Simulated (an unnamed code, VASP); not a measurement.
## LiH: VASP beside the unnamed code

Contents of INCAR:

```
SYSTEM = LiH
  ALGO = Normal
  EDIFF = 1E-6
  EDIFFG = -0.01
  ENCUT = 600
  GGA = RE
  IBRION = 2
  ISIF = 3
  ISMEAR = 0
  IVDW = 12
  LASPH = .True.
  LCHARG = .False.
  LREAL = .False.
  LWAVE = .False.
  NELM = 60
  NSW = 80
  PREC = Accurate
  SIGMA = 0.01
```

File KPOINTS:

```
k-points
0
Gamma
  8 8 8
  0 0 0
```

File POSCAR:

```
LiH
1.0
    0.0000000000      2.0367500000      2.0367500000
    2.0367500000      0.0000000000      2.0367500000
    2.0367500000      2.0367500000      0.0000000000
Li H
1 1
Direct
    0.0000000000      0.0000000000      0.0000000000
    0.5000000000      0.5000000000      0.5000000000
```

Input for the unnamed code:

```yaml
crystal:
  lattice:
    - [0.0, 2.03675, 2.03675]
    - [2.03675, 0.0, 2.03675]
    - [2.03675, 2.03675, 0.0]
  atoms:
    - { symbol: Li, position: [0.0, 0.0, 0.0] }
    - { symbol: H, position: [0.5, 0.5, 0.5] }
kpoints:
  mp_grid:
    grid: [8, 8, 8]
hamiltonian:
  xc: revpbe
  dispersion: d3bj
scf:
  occupations:
    method: fixed
relax:
  cell: {}
```

Alike in both runs: task relaxation of cell and atoms; functional revPBE; dispersion D3(BJ); k mesh 8 × 8 × 8; no spin polarisation.

|  | VASP | unnamed code |
| --- | --- | --- |
| version | VASP 6.6.1 | unnamed code |
| potentials or method | VASP PAW PBE potentials, release 64 (Li_sv, H) | plane waves, PAW |
| plane-wave cutoff (eV) | 600 | 420 |
| occupations | gaussian, width 0.01 eV | fixed |
| valence electrons in the cell | 4 | 4 |

|  | VASP | unnamed code | unnamed code less VASP |
| --- | --- | --- | --- |
| relaxed volume (Å³/atom) | 6.79 | 6.85 | +0.058 |
| relaxed cell length with the largest relative difference (Å) | 2.678 | 2.686 | +0.0077 |

VASP's potentials were made for PBE, not for revPBE.

Noted on VASP's run: the cutoff is short for stress, so the pressure is rough; the volume moved by over 15 %.
